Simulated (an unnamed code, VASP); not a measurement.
**Two plane-wave programs on SnO**

```
Sn O
1.0
     3.76230    0.00000    0.00000
     0.00000    3.76230    0.00000
     0.00000    0.00000    4.67134
Sn O
2 2
Direct
  0.50000 0.00000 0.24580
  0.00000 0.50000 0.75420
  0.00000 0.00000 0.00000
  0.50000 0.50000 0.00000
```

Alike in both runs: task relaxation of cell and atoms; functional LDA; k mesh 10 × 10 × 8; occupations gaussian, width 0.1 eV; no spin polarisation.

|  | VASP | unnamed code |
| --- | --- | --- |
| version | VASP 6.6.1 | unnamed code |
| potentials or method | VASP PAW LDA potentials, release 64 (Sn_d, O) | scalar-relativistic, plane waves, PAW |
| plane-wave cutoff (eV) | 600 | 420 |
| valence electrons in the cell | 40 | 40 |

|  | VASP | unnamed code | unnamed code less VASP |
| --- | --- | --- | --- |
| gap on the k mesh at the Fermi level, each at its own relaxed structure (eV) | none | none | - |
| relaxed volume (Å³/atom) | 16.45 | 16.51 | +0.056 |
| relaxed length of the cell vector where the two differ most in proportion (Å) | 4.637 | 4.657 | +0.0205 |

The unnamed code warns that its potentials were made for another functional, while VASP's fit it. LDA's correlation is that of Perdew and Zunger in VASP and of Perdew and Wang (1992) in the unnamed code. A gap of «none» marks a metal or a gap that the smearing closes.

Run times:

|  | VASP | unnamed code |
| --- | --- | --- |
| wall time | not given | 50 s |
| run on | 1 core | 2 threads |
| processor | Intel Xeon 8259CL | Intel Xeon at 2.6 GHz (Ice Lake) |
| launch command | `mpirun -np 1 vasp_std > vasp.out` | `dft run input.yaml --threads 2 --pin off --max-ram 6144MiB --backend cpu --events-out ev --progress --plain --runs-dir out` |

Each time is that of a single run on a shared host, so it is rough. The unnamed code's time covers its whole relaxation, of 5 steps. The unnamed code was a development build.
